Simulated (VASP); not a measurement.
**InSbHCl: single point with PBE+D3(BJ)**

InSbHCl, a slab with vacuum:

```
In Sb Cl H
1.0
     4.64532    0.00000    0.00000
    -2.32266    4.02297    0.00000
     0.00000    0.00000   18.77456
In Sb Cl H
1 1 1 1
Direct
  0.33333 0.66667 0.25431
  0.66667 0.33333 0.21305
  0.86509 0.13491 0.34805
  0.13491 0.86509 0.34805
```

```yaml
Program: VASP 6.6.1
Task: single point
Functional: PBE
Dispersion: D3(BJ)
Potentials_or_basis: VASP PAW PBE potentials, release 64 (In_d, Sb, Cl, H)
Cutoff: 400 eV
k_mesh: 6 × 6 × 1
Occupations: gaussian, width 0.05 eV
Spin: no spin polarisation
Dipole_correction: yes
Further_INCAR_settings: ALGO = Normal; EDIFF = 1e-06; NBANDS = 21; NELMDL = -8
```

| Item | Value |
| --- | --- |
| Largest force | 1.138 eV/Å |
| Band gap on the k mesh | zero (bands 13 and 14 overlap by 0.04 eV) |
| Dispersion energy per atom | -0.146 eV |

Forces on the atoms (eV/Å):
```
In  -0.497  0.287  0.983
Sb  -0.083  0.048 -0.149
Cl   0.702 -0.405 -0.094
H   -0.122  0.071 -0.740
```

Levels at points of the mesh, in eV from the Fermi level:
| k point | band 10 | band 11 | band 12 | band 13 | band 14 | band 15 | band 16 | band 17 |
| --- | --- | --- | --- | --- | --- | --- | --- | --- |
| (0.00, 0.00, 0.00) | -3.26 | -2.08 | -0.76 | -0.36 | 0.13 | 0.52 | 3.73 | 3.95 |
| (0.50, 0.00, 0.00) | -3.27 | -3.00 | -1.68 | -0.09 | 0.28 | 1.64 | 3.61 | 5.59 |
| (0.50, 0.50, 0.00) | -3.59 | -2.73 | -1.14 | -0.61 | -0.03 | 2.20 | 3.09 | 5.54 |

Wall time 2.6 min on 1 thread of Intel Xeon 8481C, on a shared host, peak memory 0.37 GiB.

Caveat: spin-orbit coupling is left out, which moves the levels of the heavy elements.
